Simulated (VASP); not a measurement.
# K2Rb (R-3m) in VASP: single point with PBEsol

Aim: the single point of K2Rb with PBEsol.

Program: VASP 6.6.1. These are calculated values, not measurements. Logs are shortened: lines on timing, memory, paths and dates and some standing lists are left out, and cuts for length are marked.

## 1. The cell of the first run

Symmetry: R-3m, No. 166, trigonal system. Conventional cell: a = 4.513 Å, b = 4.513 Å, c = 22.830 Å, α = 90.00°, β = 90.00°, γ = 120.00°. Rb (site symmetry -3m) has 6 K at 3.23 Å within 4.2 Å. Within 4.2 Å of K (site symmetry 3m) lie 3 Rb at 3.23 Å.

## 2. Single point, PBEsol

Contents of INCAR:

```
ALGO = Normal
EDIFF = 1E-6
ENCUT = 500
GGA = PS
GGA_COMPAT = F
ISIF = 2
ISMEAR = -1
LASPH = T
LCHARG = F
LREAL = F
LWAVE = F
NBANDS = 20
NELM = 120
PREC = Accurate
SIGMA = 0.1
```

Contents of KPOINTS:

```
k-points
0
Gamma
  9 9 9
```

Contents of POSCAR:

```
K2Rb
1.0
    4.5128320000      0.0000000000      0.0000000000
   -2.2564160000      3.9082290000      0.0000000000
   -2.2564160000      1.3027430000      7.6098770000
Rb K
1 2
Direct
    0.0000000000      0.0000000000      0.0000000000
    0.2500000000      0.7500000000      0.7500000000
    0.7500000000      0.2500000000      0.2500000000
```

Potentials or basis: VASP PAW PBE potentials, release 64 (Rb_sv, K_sv).

Run with:

```console
cat potpaw_PBE.64/Rb_sv/POTCAR potpaw_PBE.64/K_sv/POTCAR > POTCAR
mpirun -np 1 vasp_std > vasp.out
```

OUTCAR:

```text
EDIFF = 1E-6
   ENCUT = 500
   GGA = PS
   ISIF = 2
   ISMEAR = -1
   LASPH = T
   LREAL = F
   NELM = 120
   PREC = Accurate

 ion  position               nearest neighbor table
   1  0.000  0.000  0.000-   3 3.23   2 3.23   3 3.23   2 3.23   3 3.23   2 3.23
   2  0.250  0.750  0.750-   1 3.23   1 3.23   1 3.23
   3  0.750  0.250  0.250-   1 3.23   1 3.23   1 3.23

  LATTYP: Found a trigonal (rhomboedric) cell.
 ALAT       =     8.0435555106
 COS(alpha) =     0.8426116676

  Lattice vectors:

 A1 = (   0.0000000000,  -2.6054860000,   7.6098770000)
 A2 = (   2.2564160000,   1.3027430000,   7.6098770000)
 A3 = (  -2.2564160000,   1.3027430000,   7.6098770000)

Analysis of symmetry for initial positions (statically):
=====================================================================
 Subroutine PRICEL returns:
 Original cell was already a primitive cell.

 Routine SETGRP: Setting up the symmetry group for a
 trigonal (rhombohedral) supercell.

 Subroutine GETGRP returns: Found 12 space group operations
 (whereof 12 operations were pure point group operations)
 out of a pool of 12 trial point group operations.

The static configuration has the point symmetry D_3d.

Analysis of symmetry for dynamics (positions and initial velocities):
=====================================================================
 Subroutine PRICEL returns:
 Original cell was already a primitive cell.

 Routine SETGRP: Setting up the symmetry group for a
 trigonal (rhombohedral) supercell.

 Subroutine GETGRP returns: Found 12 space group operations
 (whereof 12 operations were pure point group operations)
 out of a pool of 12 trial point group operations.

The dynamic configuration has the point symmetry D_3d.

 Subroutine INISYM returns: Found 12 space group operations
 (whereof 12 operations are pure point group operations),
 and found     1 'primitive' translations

----------------------------------------------------------------------------------------

                                     Primitive cell

  volume of cell :     134.2168

  direct lattice vectors                    reciprocal lattice vectors
     4.512832000  0.000000000  0.000000000     0.221590345  0.127935185  0.043802723
    -2.256416000  3.908229000  0.000000000     0.000000000  0.255870370 -0.043802723
    -2.256416000  1.302743000  7.609877000     0.000000000  0.000000000  0.131408169

  length of vectors
     4.512832000  4.512833598  8.043555212     0.259592702  0.259592613  0.131408169

  position of ions in fractional coordinates (direct lattice)
     0.000000000  0.000000000  0.000000000
     0.250000000  0.750000000  0.750000000
     0.750000000  0.250000000  0.250000000

  ion indices of the primitive-cell ions
   primitive index   ion index
                 1           1
                 2           2
                 3           3

----------------------------------------------------------------------------------------

 KPOINTS: k-points

Automatic generation of k-mesh.
 Grid dimensions read from file:
 generate k-points for:    9    9    9

 Generating k-lattice:

  Cartesian coordinates                     Fractional coordinates (reciprocal lattice)
     0.024621149  0.014215021  0.004866969     0.111111111  0.000000000  0.000000000
     0.000000000  0.028430041 -0.004866969     0.000000000  0.111111111 -0.000000000
     0.000000000  0.000000000  0.014600908     0.000000000  0.000000000  0.111111111

  Length of vectors
     0.028843634  0.028843624  0.014600908

  Shift w.r.t. Gamma in fractional coordinates (k-lattice)
     0.000000000  0.000000000  0.000000000

 Subroutine IBZKPT returns following result:
 ===========================================

 Found     85 irreducible k-points:

 Following reciprocal coordinates:
            Coordinates               Weight
  0.000000  0.000000  0.000000      1.000000
  0.111111  0.000000 -0.000000      6.000000
  0.222222  0.000000 -0.000000      6.000000
  0.333333  0.000000  0.000000      6.000000
  0.444444  0.000000 -0.000000      6.000000
  0.111111  0.111111 -0.000000      6.000000
[... 16 lines left out ...]
 -0.333333  0.333333  0.000000      6.000000
  0.444444  0.444444  0.000000      6.000000
 [... further k-points ...]
   k-points           NKPTS =     85   k-points in BZ     NKDIM =     85   number of bands    NBANDS=     20
   number of dos      NEDOS =    301   number of ions     NIONS =      3
   total plane-waves  NPLWV =  77760
   dimension x,y,z NGX =    36 NGY =   36 NGZ =   60
   dimension x,y,z NGXF=    72 NGYF=   72 NGZF=  120
   ions per type =               1   2
   NGX,Y,Z   is equivalent  to a cutoff of  13.26, 13.26, 12.40 a.u.
   NGXF,Y,Z  is equivalent  to a cutoff of  26.52, 26.52, 24.80 a.u.
 SYSTEM =  unknown system
   PREC   = accura    normal or accurate (medium, high low for compatibility)
   ISTART =      0    job   : 0-new  1-cont  2-samecut
   ICHARG =      2    charge: 1-file 2-atom 10-const
   ISPIN  =      1    spin polarized calculation?
   LNONCOLLINEAR =      F non collinear calculations
   LSORBIT =      F    spin-orbit coupling
   LASPH  =      T    aspherical Exc in radial PAW
   ENCUT  =  500.0 eV  36.75 Ry    6.06 a.u.   8.23  8.23 14.67*2*pi/ulx,y,z
   NELM   =    120;   NELMIN=  2; NELMDL= -5     # of ELM steps
   EDIFF  = 0.1E-05   stopping-criterion for ELM
   LREAL  =      F    real-space projection
   EDIFFG = 0.1E-04   stopping-criterion for IOM
   NSW    =      0    number of steps for IOM
   IBRION =     -1    ionic relax: 0-MD 1-quasi-New 2-CG
   NFREE  =      0    steps in history (QN), initial steepest desc. (CG)
   ISIF   =      2    stress and relaxation
   ISYM   =      2    0-nonsym 1-usesym 2-fastsym
   POTIM  = 0.5000    time-step for ionic-motion
   TEBEG  =    0.0;   TEEND  =   0.0 temperature during run
   PSTRESS=    0.0 pullay stress
   NELECT =      27.0000    total number of electrons
   NUPDOWN=      -1.0000    fix difference up-down
   EMIN   =  10.00;   EMAX   =-10.00  energy-range for DOS
   EFERMI =   0.00;   METHOD = LEGACY
   ISMEAR =    -1;   SIGMA  =   0.10  broadening in eV -4-tet -1-fermi 0-gaus
   EFERMI_NEDOS =   21; number of points for ismear=-14 and -15
   IALGO  =     38    algorithm
   IMIX   =      4    mixing-type and parameters
     AMIX     =   0.40;   BMIX     =  1.00
     AMIX_MAG =   1.60;   BMIX_MAG =  1.00
  volume/ion in A,a.u.               =      44.74       301.91
  Fermi-wavevector in a.u.,A,eV,Ry     =   0.959240  1.812700 12.519276  0.920141
  Thomas-Fermi vector in A             =   2.088418
   LORBIT       =      0    0 simple, 1 ext, 2 COOP (PROOUT), +10 PAW based schemes
   GGA     = PS    functional components
   LHFCALC =     F    Hartree Fock is set to
   AEXX    =    0.0000 exact exchange contribution
   IVDW    =     0    specifies the selected vdW correction
   LEPSILON=     F    determine dielectric tensor
   LRPA    =     F    only Hartree local field effects (RPA)
 non-spin polarized calculation
  energy-cutoff  :      500.00
  volume of cell :      134.22
 maximum number of plane-waves:      3433
 NGX is ok and might be reduce to    36

 number of electron      26.9999999 magnetization

 Free energy of the ion-electron system (eV)
  ---------------------------------------------------
  ext. energy  EPLUGINS =         0.00000000
  ---------------------------------------------------
  free energy    TOTEN  =        -1.16566879 eV

  energy without entropy =       -1.06522489  energy(sigma->0) =       -1.11544684

 E-fermi :   1.5088     XC(G=0):  -7.2230

 val. band max:        1.5073618411   @ k =   0.3333   0.1111   0.0000
 cond. band min:       1.5236784244   @ k =   0.2222   0.4444   0.2222
 fundamental gap:      0.0163165833
 Fermi energy:         1.5088438674

 k-point     1 :       0.0000    0.0000    0.0000
  band No.  band energies     occupation
      1     -30.7197      2.00000
      2     -30.7050      2.00000
      3     -27.8886      2.00000
      4     -14.3352      2.00000
      5     -14.3064      2.00000
      6     -14.2948      2.00000
[... 12 lines left out ...]
     19       4.2654      0.00000
     20       4.2654      0.00000

 k-point     2 :       0.1111    0.0000   -0.0000
  band No.  band energies     occupation
      1     -30.7180      2.00000
      2     -30.7045      2.00000
      3     -27.8886      2.00000
      4     -14.3555      2.00000
      5     -14.3200      2.00000
      6     -14.3043      2.00000
[... 12 lines left out ...]
     19       4.2705      0.00000
     20       4.3301      0.00000

 k-point     3 :       0.2222    0.0000   -0.0000
  band No.  band energies     occupation
      1     -30.7136      2.00000
      2     -30.7034      2.00000
      3     -27.8885      2.00000
      4     -14.3954      2.00000
      5     -14.3548      2.00000
      6     -14.3247      2.00000
[... 12 lines left out ...]
     19       4.2583      0.00000
     20       4.5006      0.00000

 k-point     4 :       0.3333    0.0000    0.0000
  band No.  band energies     occupation
      1     -30.7083      2.00000
      2     -30.7023      2.00000
      3     -27.8884      2.00000
      4     -14.4410      2.00000
      5     -14.3817      2.00000
      6     -14.3457      2.00000
[... 12 lines left out ...]
     19       4.6817      0.00000
     20       4.7294      0.00000

 k-point     5 :       0.4444    0.0000   -0.0000
  band No.  band energies     occupation
      1     -30.7042      2.00000
      2     -30.7022      2.00000
      3     -27.8883      2.00000
      4     -14.4727      2.00000
      5     -14.3900      2.00000
      6     -14.3589      2.00000
[... 12 lines left out ...]
     19       4.5873      0.00000
     20       4.8040      0.00000
[... 353 lines left out ...]
      6     -14.3914      2.00000
[... 12 lines left out ...]
     19       4.4572      0.00000
     20       4.5888      0.00000

 k-point    22 :      -0.4444    0.3333    0.0000
  band No.  band energies     occupation
      1     -30.7054      2.00000
      2     -30.7020      2.00000
      3     -27.8883      2.00000
      4     -14.4658      2.00000
      5     -14.3887      2.00000
      6     -14.3747      2.00000
[... 12 lines left out ...]
     19       4.6689      0.00000
     20       4.9386      0.00000

 k-point    23 :      -0.3333    0.3333    0.0000
  band No.  band energies     occupation
      1     -30.7081      2.00000
      2     -30.7025      2.00000
      3     -27.8884      2.00000
      4     -14.4504      2.00000
      5     -14.3789      2.00000
      6     -14.3519      2.00000
[... 12 lines left out ...]
     19       4.6096      0.00000
     20       4.7198      0.00000

 k-point    24 :       0.4444    0.4444    0.0000
  band No.  band energies     occupation
      1     -30.7034      2.00000
      2     -30.7020      2.00000
      3     -27.8883      2.00000
      4     -14.4835      2.00000
      5     -14.3904      2.00000
      6     -14.3833      2.00000
[... 12 lines left out ...]
     19       4.7441      0.00000
     20       5.1226      0.00000

 [... further k-points ...]

------------------------ aborting loop because EDIFF is reached ----------------------------------------

  FORCE on cell =-STRESS in cart. coord.  units (eV):
  Direction    XX          YY          ZZ          XY          YZ          ZX
  --------------------------------------------------------------------------------------
  -------------------------------------------------------------------------------------
  Total        4.6392600      4.6392644      4.4068662      0.0000000      0.0000000      0.0000000
  in kB       55.3799408     55.3799931     52.6058012      0.0000000      0.0000000      0.0000000
  external PRESSURE =      54.4552450 kB  Pullay stress =       0.0000000 kB

 VOLUME and BASIS-vectors are now :
 -----------------------------------------------------------------------------
  energy-cutoff  :      500.00
  volume of cell :      134.22
      direct lattice vectors                 reciprocal lattice vectors
     4.512832000  0.000000000  0.000000000     0.221590345  0.127935185  0.043802723
    -2.256416000  3.908229000  0.000000000     0.000000000  0.255870370 -0.043802723
    -2.256416000  1.302743000  7.609877000     0.000000000  0.000000000  0.131408169

 POSITION                                       TOTAL-FORCE (eV/Angst)
 -----------------------------------------------------------------------------------
      0.00000      0.00000      0.00000        -0.000000      0.000000      0.000000
     -2.25642      3.90823      5.70741         0.000000     -0.000000     -1.278227
      2.25642      1.30274      1.90247        -0.000000      0.000000      1.278227
 -----------------------------------------------------------------------------------
    total drift:                                0.000000     -0.000000      0.000000

  FREE ENERGIE OF THE ION-ELECTRON SYSTEM (eV)
  ---------------------------------------------------
  free  energy   TOTEN  =        -1.1656687897 eV

  energy  without entropy=       -1.0652248851  energy(sigma->0) =       -1.11544684
```

Run time: 3 min. Hardware: 1 thread of Intel Xeon 8481C, shared host; peak memory 0.38 GiB.

Results:

```yaml
Free_energy: -1.1657 eV
Pressure: 5.4 GPa
Largest_force: 1.278 eV/Å
Band_gap_on_the_k_mesh: zero (an odd number of electrons rules out a gap without spin polarisation)
```

Forces in eV/Å, atoms in the order of the input:
```
Rb   0.000  0.000  0.000
K    0.000  0.000 -1.278
K    0.000  0.000  1.278
```

Levels at points of the mesh, in eV from the Fermi level:
```tsv
k point	band 12	band 13	band 14	band 15	band 16	band 17
(0.00, 0.00, 0.00)	-13.43	-2.74	-0.24	0.08	1.93	1.93
```

Caveat: the cell stands under pressure; the PAW data sets were made with another functional, which shifts forces and pressure a little.
